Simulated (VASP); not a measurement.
Write the native input for VASP 6.6.1 that does the following.

```
Task                   : single point
Functional             : r2SCAN
Potentials or basis    : VASP PAW PBE potentials, release 64 (Be, S)
Cutoff                 : 520 eV
k mesh                 : 10 × 10 × 10
Occupations            : gaussian, width 0.01 eV
Spin                   : no spin polarisation
Dipole correction      : no
Further INCAR settings : ALGO = Normal; EDIFF = 1e-06; NBANDS = 11
```

Crystal: BeS.

```
Be S
1.0
     0.00000    2.33158    2.33158
     2.33158    0.00000    2.33158
     2.33158    2.33158    0.00000
Be S
1 1
Direct
  0.00000 0.00000 0.00000
  0.25000 0.25000 0.25000
```

This cell differs from its parent crystal: strain -4.2%.

The input as run:

POSCAR

```
BeS
1.0
    0.0000000000      2.3315788965      2.3315788965
    2.3315788965      0.0000000000      2.3315788965
    2.3315788965      2.3315788965      0.0000000000
Be S
1 1
Direct
    0.0000000000      0.0000000000      0.0000000000
    0.2500000000      0.2500000000      0.2500000000
```

INCAR.step1

```
ALGO = Normal ; EDIFF = 1E-4
ENCUT = 520 ; GGA = PE
ISMEAR = 0 ; LASPH = T
LCHARG = F ; LREAL = F
LWAVE = T ; NBANDS = 11
NELM = 80 ; PREC = Accurate
SIGMA = 0.01
```

INCAR.step2

```
ALGO = Normal ; EDIFF = 1E-6
ENCUT = 520 ; ISIF = 2
ISMEAR = 0 ; ISTART = 1
LASPH = T ; LCHARG = T
LELF = T ; LMIXTAU = T
LREAL = F ; LVHAR = T
LWAVE = F ; METAGGA = R2SCAN
NBANDS = 11 ; NELM = 80
PREC = Accurate ; SIGMA = 0.01
```

KPOINTS

```
k-points
0
Gamma
  10 10 10
```

Potentials or basis: VASP PAW PBE potentials, release 64 (Be, S).

Command:

```sh
$ cat potpaw_PBE.64/Be/POTCAR potpaw_PBE.64/S/POTCAR > POTCAR
$ cp INCAR.step1 INCAR
$ mpirun -np 1 vasp_std > vasp.out
$ cp INCAR.step2 INCAR
$ mpirun -np 1 vasp_std > vasp.out
```

It gave:

| Quantity | Value |
| --- | --- |
| Pressure | 16.3 GPa |
| Band gap on the k mesh | 3.27 eV (least direct gap 6.15 eV) |

Caveat: the cell differs from its parent crystal (strain -4.2%); the cell stands under pressure; the PAW data sets were made with another functional, which shifts forces and pressure a little.

It took 87 s on 1 thread of Intel(R) Xeon(R) Platinum 8488C (Sapphire Rapids), with other jobs on the host, peak memory 0.16 GiB.
